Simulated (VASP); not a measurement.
Crystal: SnO2.

```
CELL_PARAMETERS angstrom
4.82746 4.82746 0.00000
-4.82746 4.82746 0.00000
0.00000 0.00000 6.47591
ATOMIC_POSITIONS crystal
Sn 0.00000 0.50000 0.25000
Sn 0.50000 0.00000 0.25000
Sn 0.00000 0.00000 0.00000
Sn 0.50000 0.50000 0.00000
Sn 0.00000 0.50000 0.75000
Sn 0.50000 0.00000 0.75000
Sn 0.00000 0.00000 0.50000
Sn 0.50000 0.50000 0.50000
O 0.00000 0.80660 0.25000
O 0.50000 0.30660 0.25000
O 0.00000 0.19340 0.25000
O 0.50000 0.69340 0.25000
O 0.30660 0.00000 0.00000
O 0.80660 0.50000 0.00000
O 0.19340 0.50000 0.00000
O 0.69340 0.00000 0.00000
O 0.00000 0.80660 0.75000
O 0.50000 0.30660 0.75000
O 0.00000 0.19340 0.75000
O 0.50000 0.69340 0.75000
O 0.30660 0.00000 0.50000
O 0.80660 0.50000 0.50000
O 0.19340 0.50000 0.50000
O 0.69340 0.00000 0.50000
```

Base run:

- Program: VASP 6.6.1
- Functional: PBE
- Potentials or basis: VASP PAW PBE potentials, release 64 (Sn_d, O)
- Cutoff: 520 eV
- k mesh: 2 × 2 × 2, shifted
- Occupations: gaussian, width 0.01 eV
- Spin: no spin polarisation

Its results: pressure 0.6 GPa; largest force 0.009 eV/Å.

Problem. The run is repeated on the same cell with these changes: functional from PBE to HSE06; k mesh from 2 × 2 × 2, shifted to 1 × 1 × 1, shifted. What comes out?

Solution. Pressure -8.3 GPa; largest force 0.094 eV/Å.

Several settings changed at once.

Caveats: some runs use coarse meshes; the PAW data sets were made with another functional, which shifts forces and pressure a little (at least some runs).

Wall time of the runs with 24 atoms in the input: PBE single point, 42 s on one MPI rank of Intel Xeon 8481C; HSE06 single point, 45 min on one MPI rank of AMD EPYC 7R43 (Zen 3). Launch command: `mpirun -np 1 vasp_std > vasp.out`. This isn't a like-for-like benchmark. The hosts were shared, so the times are rough.
